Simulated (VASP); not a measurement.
# ZnSe (P1) in VASP: further runs, part 2 of 2

VASP 6.6.1.

**3. Single point, PBE**

File INCAR:

```
PREC = Accurate
ENCUT = 400
EDIFF = 1E-6
ISMEAR = 0
SIGMA = 0.05
LREAL = False
LASPH = True
NELM = 120
ALGO = Normal
ISIF = 2
LWAVE = False
LCHARG = False
GGA = PE
NBANDS = 46
GGA_COMPAT = False
```

File KPOINTS:

```
regular mesh
0
Gamma
  3 3 3
```

File POSCAR:

```
ZnSe
1.0
    0.0000000000      5.6673640000      5.6673640000
    5.6673640000      0.0000000000      5.6673640000
    2.8336820000      2.8336820000      0.0000000000
Zn Se
4 4
Direct
    0.0068628025     -0.0100434699      0.0044151037
   -0.0002936992      0.5001528929     -0.0123882990
    0.4902660214      0.0027238413      0.0046836589
    0.5079873994      0.5017141126     -0.0244916331
    0.1231243485      0.1306458346      0.2638635881
    0.1297337704      0.6178474684      0.2545703788
    0.6300942555      0.1220282481      0.2335366142
    0.6184712152      0.6373134847      0.2428090026
```

Potentials or basis: VASP PAW PBE potentials, release 64 (Zn, Se).

Command:

```sh
$ cat potpaw_PBE.64/Zn/POTCAR potpaw_PBE.64/Se/POTCAR > POTCAR
$ mpirun -np 1 vasp_std > vasp.out
```

OUTCAR:

```text
PREC = Accurate
   ENCUT = 400
   EDIFF = 1E-6
   ISMEAR = 0
   LREAL = False
   LASPH = True
   NELM = 120
   ISIF = 2
   GGA = PE

 ion  position               nearest neighbor table
   1  0.007  0.990  0.004-   5 2.43   6 2.44   7 2.47   5 2.53
   2  1.000  0.500  0.988-   6 2.40   5 2.42   6 2.50   8 2.50
   3  0.490  0.003  0.005-   8 2.39   5 2.40   7 2.45   7 2.52
   4  0.508  0.502  0.976-   8 2.40   6 2.48   7 2.48   8 2.49
   5  0.123  0.131  0.264-   3 2.40   2 2.42   1 2.43   1 2.53
   6  0.130  0.618  0.255-   2 2.40   1 2.44   4 2.48   2 2.50
   7  0.630  0.122  0.234-   3 2.45   1 2.47   4 2.48   3 2.52
   8  0.618  0.637  0.243-   3 2.39   4 2.40   4 2.49   2 2.50

  LATTYP: Found a base centered orthorhombic cell.
 ALAT       =     8.0148630317
 B/A-ratio  =     1.4142135624
 C/A-ratio  =     0.5000000000

  Lattice vectors:

 A1 = (  -2.8336820000,   2.8336820000,  -5.6673640000)
 A2 = (  -2.8336820000,   2.8336820000,   5.6673640000)
[... 180 lines left out ...]
 val. band max:        1.6831370568   @ k =   0.0000   0.0000   0.0000
 cond. band min:       2.9073362901   @ k =   0.0000   0.0000   0.0000
 fundamental gap:      1.2241992332
 Fermi energy:         1.9031700636

 k-point     1 :       0.0000    0.0000    0.0000
  band No.  band energies     occupation
      1     -11.6405      2.00000
      2     -10.9024      2.00000
      3     -10.7913      2.00000
      4     -10.5274      2.00000
      5      -4.9763      2.00000
      6      -4.9556      2.00000
[... 675 lines left out ...]
     45       8.2132      0.00000
     46       8.3602      0.00000

------------------------ aborting loop because EDIFF is reached ----------------------------------------

  FORCE on cell =-STRESS in cart. coord.  units (eV):
  Direction    XX          YY          ZZ          XY          YZ          ZX
  --------------------------------------------------------------------------------------
  -------------------------------------------------------------------------------------
  Total        3.0170327      3.1374020      2.3719419      0.4227260     -0.8420130     -0.2722636
  in kB       26.5550599     27.6145153     20.8771550      3.7207135     -7.4111576     -2.3963863
  external PRESSURE =      25.0155767 kB  Pullay stress =       0.0000000 kB

 VOLUME and BASIS-vectors are now :
 -----------------------------------------------------------------------------
  energy-cutoff  :      400.00
  volume of cell :      182.03
      direct lattice vectors                 reciprocal lattice vectors
     0.000000000  5.667364000  5.667364000    -0.088224437  0.088224437  0.088224437
     5.667364000  0.000000000  5.667364000     0.088224437 -0.088224437  0.088224437
     2.833682000  2.833682000  0.000000000     0.176448875  0.176448875 -0.176448875

 POSITION                                       TOTAL-FORCE (eV/Angst)
 -----------------------------------------------------------------------------------
      5.62296      0.05140      5.64934         0.345954      0.100908     -0.009558
      5.63313      8.46428      8.50025         0.427623      0.054190     -0.061717
      0.02871      2.79179      2.79395        -0.105098     -0.206913      0.520699
      5.60768      5.64323      5.72235         0.150274      0.301238     -0.311007
      1.48812      1.44550      1.43821        -0.328118     -0.302108     -0.336043
      4.22294      1.45662      4.23681        -0.205939     -0.230252      0.170717
      1.35335      4.23274      4.26255         0.374251      0.123114      0.077909
      4.29993      4.19315      7.11699        -0.658947      0.159823     -0.051000
 -----------------------------------------------------------------------------------
    total drift:                                0.000980     -0.004451      0.000127

  FREE ENERGIE OF THE ION-ELECTRON SYSTEM (eV)
  ---------------------------------------------------
  free  energy   TOTEN  =       -23.7784653674 eV

  energy  without entropy=      -23.7784653674  energy(sigma->0) =      -23.77846537
```

OSZICAR:

```text
N       E                     dE             d eps       ncg     rms          rms(c)
DAV:   1     0.502961173993E+03    0.50296E+03   -0.28147E+04  1288   0.151E+03
DAV:   2     0.368006248413E+02   -0.46616E+03   -0.44905E+03  1302   0.362E+02
DAV:   3    -0.227750344794E+02   -0.59576E+02   -0.58691E+02  1430   0.129E+02
DAV:   4    -0.249666331054E+02   -0.21916E+01   -0.21851E+01  1498   0.247E+01
DAV:   5    -0.249870363756E+02   -0.20403E-01   -0.20397E-01  1494   0.229E+00    0.962E+00
DAV:   6    -0.238006278893E+02    0.11864E+01   -0.28171E+00  1912   0.335E+01    0.739E+00
DAV:   7    -0.237796998531E+02    0.20928E-01   -0.19945E+00  1420   0.598E+00    0.276E+00
DAV:   8    -0.237770671675E+02    0.26327E-02   -0.68896E-02  1536   0.298E+00    0.915E-01
DAV:   9    -0.237778323092E+02   -0.76514E-03   -0.16175E-02  1572   0.212E+00    0.179E-01
DAV:  10    -0.237780938328E+02   -0.26152E-03   -0.28022E-03  1528   0.103E+00    0.107E-01
DAV:  11    -0.237783546884E+02   -0.26086E-03   -0.63217E-04  1440   0.326E-01    0.425E-02
DAV:  12    -0.237784590647E+02   -0.10438E-03   -0.25156E-04  1420   0.112E-01    0.136E-02
DAV:  13    -0.237784640799E+02   -0.50152E-05   -0.37730E-05  1678   0.940E-02    0.907E-03
DAV:  14    -0.237784654582E+02   -0.13784E-05   -0.15242E-05  1424   0.532E-02    0.261E-03
DAV:  15    -0.237784653674E+02    0.90845E-07   -0.23530E-06  1148   0.191E-02
   1 F= -.23778465E+02 E0= -.23778465E+02  d E =-.406048E-11
```

stdout:

```text
POSCAR found type information on POSCAR ZnSe
 POSCAR found :  2 types and       8 ions
 scaLAPACK will be used
 LDA part: xc-table for (Slater+PW92), standard interpolation
 POSCAR, INCAR and KPOINTS ok, starting setup
 FFT: planning ... GRIDC
 FFT: planning ... GRID_SOFT
 FFT: planning ... GRID
 WAVECAR not read
 entering main loop
```

It took 85 s on 1 thread of Intel Xeon Platinum 8488C (Sapphire Rapids), shared host; peak memory 0.28 GiB.

Results:

| Quantity | Value |
| --- | --- |
| Free energy | -23.7785 eV |
| Pressure | 2.5 GPa |
| Largest force | 0.680 eV/Å |
| Band gap on the k mesh | 1.22 eV |

Forces on the atoms (eV/Å):
```
Zn   0.346  0.101 -0.010
Zn   0.428  0.054 -0.062
Zn  -0.105 -0.207  0.521
Zn   0.150  0.301 -0.311
Se  -0.328 -0.302 -0.336
Se  -0.206 -0.230  0.171
Se   0.374  0.123  0.078
Se  -0.659  0.160 -0.051
```

Stress tensor (GPa, compression positive):
```
 2.66  0.37 -0.24
 0.37  2.76 -0.74
-0.24 -0.74  2.09
```

Caveat: the k points lie up to 0.52 Å⁻¹ apart. As with any semilocal functional, this PBE gap is likely too small.
